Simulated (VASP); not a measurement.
The system is SiNi2.

```
Ni Si
1.0
     4.99000    0.00000    0.00000
     0.00000    3.72000    0.00000
     0.00000    0.00000    7.03000
Ni Si
8 4
Direct
  0.32500 0.75000 0.93700
  0.67500 0.25000 0.06300
  0.17500 0.25000 0.43700
  0.82500 0.75000 0.56300
  0.45800 0.75000 0.29700
  0.54200 0.25000 0.70300
  0.04200 0.25000 0.79700
  0.95800 0.75000 0.20300
  0.78600 0.75000 0.88600
  0.21400 0.25000 0.11400
  0.71400 0.25000 0.38600
  0.28600 0.75000 0.61400
```

Base run:

- Program: VASP 6.6.1
- Functional: PBEsol
- Potentials or basis: VASP PAW PBE potentials, release 64 (Ni, Si)
- Cutoff: 520 eV
- k mesh: 5 × 5 × 3
- Occupations: fermi-dirac, width 0.05 eV
- Spin: collinear spin, ferromagnetic start
- Starting moments: [1.0, 1.0, 1.0, 1.0, 1.0, 1.0, 1.0, 1.0, 0.0, 0.0, 0.0, 0.0] μB

Its results: band gap on the k mesh zero (filled and empty bands overlap); pressure -4.1 GPa; net moment 0.00 μB per cell; largest force 0.342 eV/Å.

**Question.** The run is repeated on the same cell with these changes: functional from PBEsol to RPBE; further incar settings from ALGO = Fast; EDIFF = 1e-06; NBANDS = 64 to ALGO = Normal; EDIFF = 1e-06; NBANDS = 64. What comes out?

**Answer.** Band gap on the k mesh zero (filled and empty bands overlap); pressure 8.1 GPa; net moment 0.00 μB per cell; largest force 0.356 eV/Å.

Caveats: the moments typed at the start vanished in this run; the PAW data sets were made with another functional, which shifts forces and pressure a little; the cell stands under tension (at least some runs); the cell stands under pressure (at least some runs).

Wall times with 12 atoms in the input: RPBE single point, 9.9 min; PBEsol single point, 11 min. They ran on one MPI rank of Intel Xeon 8481C. Launch command: `mpirun -np 1 vasp_std > vasp.out`. This isn't a like-for-like benchmark. The hosts were shared with other jobs, which can slow a run.
